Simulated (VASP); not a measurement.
# C (Fd-3m) in VASP: further runs, part 2 of 2

VASP 6.6.1. Earlier steps stand in the parts before.

**3. Vibrations by perturbation theory, LDA**

Contents of INCAR:

```
  PREC = Accurate
  ENCUT = 600
  EDIFF = 1E-8
  ISMEAR = 0
  SIGMA = 0.01
  LREAL = F
  LASPH = T
  NELM = 120
  ALGO = Normal
  ISIF = 2
  LWAVE = F
  LCHARG = T
  GGA = CA
  NBANDS = 11
  IBRION = 8
  NSW = 1
  LEPSILON = T
  GGA_COMPAT = F
```

Contents of KPOINTS:

```
regular mesh
0
Gamma
  12 12 12
```

Contents of POSCAR:

```
C
1.0
    0.0000000000      1.7658688059      1.7658688059
    1.7658688059      0.0000000000      1.7658688059
    1.7658688059      1.7658688059      0.0000000000
C
2
Direct
    0.0000000000      0.0000000000      0.0000000000
    0.2500000000      0.2500000000      0.2500000000
```

Potentials or basis: VASP PAW LDA potentials, release 64 (C).

Launch:

```bash
$ cat potpaw_LDA.64/C/POTCAR > POTCAR
$ mpirun -np 1 vasp_std > vasp.out
```

OUTCAR:

```text
PREC = Accurate
   ENCUT = 600
   EDIFF = 1E-8
   ISMEAR = 0
   LREAL = F
   LASPH = T
   NELM = 120
   ISIF = 2
   GGA = CA
   IBRION = 8
   NSW = 1
   LEPSILON = T

 ion  position               nearest neighbor table
   1  0.000  0.000  0.000-   2 1.53   2 1.53   2 1.53   2 1.53
   2  0.250  0.250  0.250-   1 1.53   1 1.53   1 1.53   1 1.53

  LATTYP: Found a face centered cubic cell.
 ALAT       =     3.5317376118

  Lattice vectors:

 A1 = (   0.0000000000,   1.7658688059,   1.7658688059)
 A2 = (   1.7658688059,   0.0000000000,   1.7658688059)
 A3 = (   1.7658688059,   1.7658688059,   0.0000000000)

Analysis of symmetry for initial positions (statically):
=====================================================================
 Subroutine PRICEL returns:
 Original cell was already a primitive cell.

[... 630 lines left out ...]
  z     0.00000     0.00000     0.00000    -4.21243     0.00000     0.00000

 SECOND DERIVATIVES (NOT SYMMETRIZED)
 ------------------------------------
               1X          1Y          1Z          2X          2Y          2Z
  1X   -38.863807    0.000000    0.000000   38.863807    0.000000    0.000000
  1Y     0.000000  -38.863807    0.000000    0.000000   38.863807    0.000000
  1Z     0.000000    0.000000  -38.863807    0.000000    0.000000   38.863807
  2X    38.863807    0.000000    0.000000  -38.863807    0.000000    0.000000
  2Y     0.000000   38.863807    0.000000    0.000000  -38.863807    0.000000
  2Z     0.000000    0.000000   38.863807    0.000000    0.000000  -38.863807

 Eigenvectors and eigenvalues of the dynamical matrix
 ----------------------------------------------------

   1 f  =   39.769379 THz   249.878379 2PiTHz 1326.563699 cm-1   164.472863 meV
             X         Y         Z           dx          dy          dz
      0.000000  0.000000  0.000000     0.000000   -0.707107    0.000000
      0.882934  0.882934  0.882934     0.000000    0.707107    0.000000
[... 21 lines left out ...]
   6 f  =    0.000000 THz     0.000000 2PiTHz    0.000000 cm-1     0.000000 meV
             X         Y         Z           dx          dy          dz
      0.000000  0.000000  0.000000     0.000000    0.000000    0.707107
      0.882934  0.882934  0.882934     0.000000    0.000000    0.707107

--------------------------------------------------------------------------------------------------------

 MACROSCOPIC STATIC DIELECTRIC TENSOR IONIC CONTRIBUTION
 ------------------------------------------------------
           0.000000     0.000000    -0.000000
           0.000000     0.000000    -0.000000
          -0.000000    -0.000000     0.000000
 ------------------------------------------------------

 ELASTIC MODULI CONTR FROM IONIC RELAXATION (kBar)
 Direction    XX          YY          ZZ          XY          YZ          ZX
 --------------------------------------------------------------------------------
 XX          -0.0000     -0.0000     -0.0000      0.0000      0.0000      0.0000
 YY          -0.0000     -0.0000     -0.0000      0.0000      0.0000     -0.0000
 ZZ          -0.0000     -0.0000     -0.0000      0.0000      0.0000      0.0000
 XY           0.0000      0.0000      0.0000    -66.4242      0.0000      0.0000
 YZ           0.0000      0.0000      0.0000      0.0000    -66.4242      0.0000
 ZX           0.0000     -0.0000      0.0000      0.0000      0.0000    -66.4242
 --------------------------------------------------------------------------------

 PIEZOELECTRIC TENSOR IONIC CONTR  for field in x, y, z        (C/m^2)
          XX          YY          ZZ          XY          YZ          ZX
  --------------------------------------------------------------------------------
  x     0.00000     0.00000     0.00000     0.00000    -0.00000    -0.00000
  y     0.00000    -0.00000     0.00000     0.00000    -0.00000    -0.00000
  z     0.00000     0.00000     0.00000    -0.00000    -0.00000     0.00000
```

stdout:

```text
POSCAR found type information on POSCAR C
 POSCAR found :  1 types and       2 ions
 scaLAPACK will be used
 LDA part: xc-table for (Slater(with rela. corr.)+CA(PZ))
 , standard interpolation
 POSCAR, INCAR and KPOINTS ok, starting setup
 FFT: planning ... GRIDC
 FFT: planning ... GRID_SOFT
 FFT: planning ... GRID
[... 21 lines left out ...]
 Linear response to external field, progress :
  Direction:   2
 dielectric tensor                  component  2 :     1.265     5.763    -0.028
 Linear response to external field, progress :
  Direction:   3
 dielectric tensor                  component  3 :     0.204     0.981     5.763
 Linear response DOF=           1
 Linear response progress:
 first order change of Fermi-energy  -0.17001E+02
 force on displaced ion       1 direction 1 : -38.864   0.000   0.000
 Born effective charge ion    1 direction 1 :   0.000   0.000   0.000
 Born effective charges drift removed
 Linear response finished
```

Run time: 1.7 min. Hardware: 1 thread of Intel Xeon 8481C, shared host; peak memory 0.2 GiB.

Results:

```yaml
Electronic_dielectric_tensor_diagonal: 5.76
Born_charges_mean_of_the_diagonal: C +0.00 e
Highest_phonon_frequency_at_Γ: 1327 cm⁻¹
```

Phonon frequencies in cm⁻¹ (negative: imaginary):
| q point | frequencies |
| --- | --- |
| (0.000, 0.000, 0.000) | 0 0 0 1327 1327 1327 |

Electronic dielectric tensor:
```
5.76 0.00 0.00
0.00 5.76 0.00
0.00 0.00 5.76
```

Born effective charge tensors (e):
atom 1, C
```
0.00 0.00 0.00
0.00 0.00 0.00
0.00 0.00 0.00
```
atom 2, C
```
0.00 0.00 0.00
0.00 0.00 0.00
0.00 0.00 0.00
```

**4. Vibrations by perturbation theory, LDA**

INCAR is that of step 3.

KPOINTS is that of step 3.

Contents of POSCAR:

```
C
1.0
    0.0000000000      1.7658688032      1.7658688032
    1.7658688032      0.0000000000      1.7658688032
    1.7658688032      1.7658688032      0.0000000000
C
2
Direct
    0.0000000000      0.0000000000      0.0000000000
    0.2500000000      0.2500000000      0.2500000000
```

Potentials or basis: VASP PAW LDA potentials, release 64 (C).

Launch:

```bash
$ cat potpaw_LDA.64/C/POTCAR > POTCAR
$ mpirun -np 1 vasp_std > vasp.out
```

OUTCAR:

```text
PREC = Accurate
   ENCUT = 600
   EDIFF = 1E-8
   ISMEAR = 0
   LREAL = F
   LASPH = T
   NELM = 120
   ISIF = 2
   GGA = CA
   IBRION = 8
   NSW = 1
   LEPSILON = T

 ion  position               nearest neighbor table
   1  0.000  0.000  0.000-   2 1.53   2 1.53   2 1.53   2 1.53
   2  0.250  0.250  0.250-   1 1.53   1 1.53   1 1.53   1 1.53

  LATTYP: Found a face centered cubic cell.
 ALAT       =     3.5317376064

  Lattice vectors:

 A1 = (   0.0000000000,   1.7658688032,   1.7658688032)
 A2 = (   1.7658688032,   0.0000000000,   1.7658688032)
 A3 = (   1.7658688032,   1.7658688032,   0.0000000000)

Analysis of symmetry for initial positions (statically):
=====================================================================
 Subroutine PRICEL returns:
 Original cell was already a primitive cell.

[... 630 lines left out ...]
  z     0.00000     0.00000    -0.00000    -4.21246     0.00000     0.00000

 SECOND DERIVATIVES (NOT SYMMETRIZED)
 ------------------------------------
               1X          1Y          1Z          2X          2Y          2Z
  1X   -38.863831    0.000000    0.000000   38.863831    0.000000    0.000000
  1Y     0.000000  -38.863831    0.000000    0.000000   38.863831    0.000000
  1Z     0.000000    0.000000  -38.863831    0.000000    0.000000   38.863831
  2X    38.863831    0.000000    0.000000  -38.863831    0.000000    0.000000
  2Y     0.000000   38.863831    0.000000    0.000000  -38.863831    0.000000
  2Z     0.000000    0.000000   38.863831    0.000000    0.000000  -38.863831

 Eigenvectors and eigenvalues of the dynamical matrix
 ----------------------------------------------------

   1 f  =   39.769391 THz   249.878454 2PiTHz 1326.564097 cm-1   164.472912 meV
             X         Y         Z           dx          dy          dz
      0.000000  0.000000  0.000000     0.000000   -0.707107    0.000000
      0.882934  0.882934  0.882934     0.000000    0.707107    0.000000
[... 21 lines left out ...]
   6 f  =    0.000000 THz     0.000000 2PiTHz    0.000000 cm-1     0.000000 meV
             X         Y         Z           dx          dy          dz
      0.000000  0.000000  0.000000     0.000000    0.000000    0.707107
      0.882934  0.882934  0.882934     0.000000    0.000000    0.707107

--------------------------------------------------------------------------------------------------------

 MACROSCOPIC STATIC DIELECTRIC TENSOR IONIC CONTRIBUTION
 ------------------------------------------------------
           0.000000     0.000000     0.000000
           0.000000     0.000000     0.000000
           0.000000     0.000000     0.000000
 ------------------------------------------------------

 ELASTIC MODULI CONTR FROM IONIC RELAXATION (kBar)
 Direction    XX          YY          ZZ          XY          YZ          ZX
 --------------------------------------------------------------------------------
 XX          -0.0000      0.0000      0.0000      0.0000     -0.0000     -0.0000
 YY           0.0000     -0.0000      0.0000      0.0000      0.0000      0.0000
 ZZ           0.0000      0.0000     -0.0000     -0.0000      0.0000     -0.0000
 XY           0.0000      0.0000     -0.0000    -66.4248      0.0000      0.0000
 YZ          -0.0000      0.0000      0.0000      0.0000    -66.4248      0.0000
 ZX          -0.0000      0.0000     -0.0000      0.0000      0.0000    -66.4248
 --------------------------------------------------------------------------------

 PIEZOELECTRIC TENSOR IONIC CONTR  for field in x, y, z        (C/m^2)
          XX          YY          ZZ          XY          YZ          ZX
  --------------------------------------------------------------------------------
  x    -0.00000     0.00000     0.00000     0.00000    -0.00000     0.00000
  y    -0.00000     0.00000    -0.00000     0.00000     0.00000    -0.00000
  z    -0.00000    -0.00000     0.00000     0.00000     0.00000     0.00000
```

stdout:

```text
POSCAR found type information on POSCAR C
 POSCAR found :  1 types and       2 ions
 scaLAPACK will be used
 LDA part: xc-table for (Slater(with rela. corr.)+CA(PZ))
 , standard interpolation
 POSCAR, INCAR and KPOINTS ok, starting setup
 FFT: planning ... GRIDC
 FFT: planning ... GRID_SOFT
 FFT: planning ... GRID
[... 21 lines left out ...]
 Linear response to external field, progress :
  Direction:   2
 dielectric tensor                  component  2 :     1.265     5.763    -0.028
 Linear response to external field, progress :
  Direction:   3
 dielectric tensor                  component  3 :     0.204     0.981     5.763
 Linear response DOF=           1
 Linear response progress:
 first order change of Fermi-energy  -0.17001E+02
 force on displaced ion       1 direction 1 : -38.864  -0.000  -0.000
 Born effective charge ion    1 direction 1 :   0.000   0.000   0.000
 Born effective charges drift removed
 Linear response finished
```

Run time: 1.9 min. Hardware: 1 thread of Intel Xeon 8481C, shared host; peak memory 0.2 GiB.

Results:

| Item | Value |
| --- | --- |
| Electronic dielectric tensor (diagonal) | 5.76 |
| Born charges (mean of the diagonal) | C +0.00 e |
| Highest phonon frequency at Γ | 1327 cm⁻¹ |

Phonon frequencies in cm⁻¹ (negative: imaginary):
```csv
q point,frequencies
"(0.000, 0.000, 0.000)",0 0 0 1327 1327 1327
```

Electronic dielectric tensor:
```
5.76 0.00 0.00
0.00 5.76 0.00
0.00 0.00 5.76
```

Born effective charge tensors (e):
atom 1, C
```
0.00 0.00 0.00
0.00 0.00 0.00
0.00 0.00 0.00
```
atom 2, C
```
0.00 0.00 0.00
0.00 0.00 0.00
0.00 0.00 0.00
```
